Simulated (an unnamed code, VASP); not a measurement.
## Cu: VASP beside the unnamed code

File INCAR:

```
PREC = Accurate
ENCUT = 520
EDIFF = 1E-6
ISMEAR = 0
SIGMA = 0.15
LREAL = F
LASPH = T
NELM = 80
ALGO = Fast
ISIF = 2
LWAVE = F
LCHARG = F
GGA = PS
NBANDS = 18
```

KPOINTS

```
Automatic mesh
0
Gamma
  24 24 12
```

Contents of POSCAR:

```
Cu
1.0
    2.5340966698      0.0000000000      0.0000000000
   -1.2670483349      2.1945920917      0.0000000000
    0.0000000000      0.0000000000      4.1125710000
Cu
2
Direct
    0.0532305142      0.4616171717      0.2500000000
    0.6666666667      0.3333333333      0.7500000000
```

Input for the unnamed code:

```yaml
crystal:
  lattice:
    - [2.5340966698, 0.0, 0.0]
    - [-1.2670483349, 2.1945920917, 0.0]
    - [0.0, 0.0, 4.112571]
  atoms:
    - { symbol: Cu, position: [0.0532305142, 0.4616171717, 0.25] }
    - { symbol: Cu, position: [0.6666666667, 0.3333333333, 0.75] }
basis:
  ecutwfc: 420
kpoints:
  mp_grid: { grid: [24, 24, 12] }
hamiltonian:
  xc: pbesol
scf:
  occupations: { method: gaussian, width: 0.15 }
output:
  forces: true
  stress: true
  eigenvalues: true
```

Alike in both runs: task single point; functional PBEsol; k mesh 24 × 24 × 12; occupations gaussian, width 0.15 eV; no spin polarisation.

```csv
,VASP,unnamed code
version,VASP 6.6.1,unnamed code
potentials or method,"VASP PAW PBE potentials, release 64 (Cu)","scalar-relativistic, plane waves, PAW"
plane-wave cutoff (eV),520,420
valence electrons in the cell,22,38
```

```tsv
	VASP	unnamed code	unnamed code less VASP
gap on the k mesh at the Fermi level (eV)	none	none	-
pressure (GPa)	6.8	5.6	-1.17
traceless stress, the component that is largest in VASP (GPa)	18.10	18.10	+0.003
rms of the force components (eV/Å)	0.762	0.764	+0.0016
```

VASP's potentials were made for PBE, not for PBEsol. Atom by atom the forces differ by 0.002 eV/Å (rms over components). A gap of «none» marks a metal or a gap that the smearing closes. VASP's potentials hold 22 valence electrons a cell and the unnamed code's 38, so a difference there can come from the potentials and not from the codes.

Time and hardware:

- unnamed code: 90 s of wall time on 1 thread of an Intel Xeon at 2.5 GHz (Skylake/Cascade Lake), started by `dft run input.yaml --threads 1 --pin off --max-ram 2560MiB --backend cpu --events-out ev --progress --plain --runs-dir out`.

Each time is that of a single run on a host shared with other jobs, which can slow it. A run may also have computed things that aren't shown. The unnamed code was a development build.
